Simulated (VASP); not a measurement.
RuBrCl, a slab with vacuum:

```
Ru Cl Br
1.0
     3.66165    0.00000    0.00000
    -1.83082    3.17108    0.00000
     0.00000    0.00000   29.95563
Ru Cl Br
1 1 1
Direct
  0.00000 0.00000 0.30146
  0.33333 0.66667 0.34315
  0.66667 0.33333 0.25672
```

Base run:

* Program: VASP 6.6.1
* Functional: r2SCAN
* Potentials or basis: VASP PAW PBE potentials, release 64 (Ru_pv, Cl, Br)
* Cutoff: 520 eV
* k mesh: 12 × 12 × 1
* Occupations: gaussian, width 0.01 eV
* Spin: no spin polarisation

Its results: band gap on the k mesh 1.62 eV; largest force 0.026 eV/Å.

The run is repeated on the same cell with these changes: functional from r2SCAN to PBE; further incar settings from ALGO = Normal; EDIFF = 1e-06; NBANDS = 21 to ALGO = Normal; EDIFF = 1e-07; NBANDS = 21. What comes out?

Band gap on the k mesh 1.15 eV; largest force 0.139 eV/Å.

Caveats: the PAW data sets were made with another functional, which shifts forces and pressure a little (at least some runs).

A k mesh can miss the band edges.

Wall times with 3 atoms in the input: PBE single point, 2.4 min; r2SCAN single point, 6.3 min. They ran on one MPI rank of Intel Xeon 6975P-C (Granite Rapids). Launch command: `mpirun -np 1 vasp_std > vasp.out`. This isn't a like-for-like benchmark. The hosts were shared with other jobs, which can slow a run.
